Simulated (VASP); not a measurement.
Wanted: the native input for a VASP 6.6.1 run.

```yaml
Task: relaxation of shape and atoms at fixed volume
Functional: r2SCAN
Potentials_or_basis: VASP PAW PBE potentials, release 64 (Hg, Te)
Cutoff: 600 eV
k_mesh: 6 × 6 × 4
Occupations: gaussian, width 0.02 eV
Spin: no spin polarisation
Dipole_correction: no
Further_INCAR_settings: ALGO = Normal; EDIFF = 1e-06; IBRION = 2; EDIFFG = -0.01; NSW = 50; ISIF = 4
```

The system is HgTe.

```
Hg Te
1.0
     4.56909    0.00000    0.00000
    -2.28455    3.95695    0.00000
     0.00000    0.00000   10.22087
Hg Te
3 3
Direct
  0.32294 0.32294 0.00000
  0.00000 0.67706 0.66667
  0.67706 0.00000 0.33333
  0.47949 0.47949 0.50000
  0.00000 0.52051 0.16667
  0.52051 0.00000 0.83333
```

These files were run (other wordings do the same):

POSCAR

```
HgTe
1.0
    4.5690920201      0.0000000000      0.0000000000
   -2.2845460100      3.9569497616      0.0000000000
    0.0000000000      0.0000000000     10.2208742824
Hg Te
3 3
Direct
    0.3229443218      0.3229443218      0.0000000000
    0.0000000000      0.6770556782      0.6666666667
    0.6770556782      0.0000000000      0.3333333333
    0.4794851905      0.4794851905      0.5000000000
    0.0000000000      0.5205148095      0.1666666667
    0.5205148095      0.0000000000      0.8333333333
```

INCAR.step1

```
ALGO = Normal ; EDIFF = 1E-4
ENCUT = 600 ; GGA = PE
ISMEAR = 0 ; LASPH = T
LCHARG = F ; LREAL = F
LWAVE = T ; NELM = 80
PREC = Accurate ; SIGMA = 0.02
```

INCAR.step2

```
ALGO = Normal ; EDIFF = 1E-6
EDIFFG = -0.01 ; ENCUT = 600
IBRION = 2 ; ISIF = 4
ISMEAR = 0 ; ISTART = 1
LASPH = T ; LCHARG = F
LMIXTAU = T ; LREAL = F
LWAVE = F ; METAGGA = R2SCAN
NELM = 80 ; NSW = 50
PREC = Accurate ; SIGMA = 0.02
```

KPOINTS

```
k-points
0
Gamma
  6 6 4
```

Potentials or basis: VASP PAW PBE potentials, release 64 (Hg, Te).

The run is started by

```console
$ cat potpaw_PBE.64/Hg/POTCAR potpaw_PBE.64/Te/POTCAR > POTCAR
$ cp INCAR.step1 INCAR
$ mpirun -np 1 vasp_std > vasp.out
$ cp INCAR.step2 INCAR
$ mpirun -np 1 vasp_std > vasp.out
```

Results of the run:

The energy gained by relaxing is 3.8 meV/atom, the ionic steps are 9 and the pressure after relaxing is 1.3 GPa. The band gap on the k mesh is 0.66 eV (least direct gap 0.88 eV).

Caveat: the PAW data sets were made with another functional, which shifts forces and pressure a little; spin-orbit coupling is left out, which moves the levels of the heavy elements.

It took 81 min on 1 thread of AMD EPYC 7R13 Processor (Zen 3), on a shared host, peak memory 0.45 GiB.
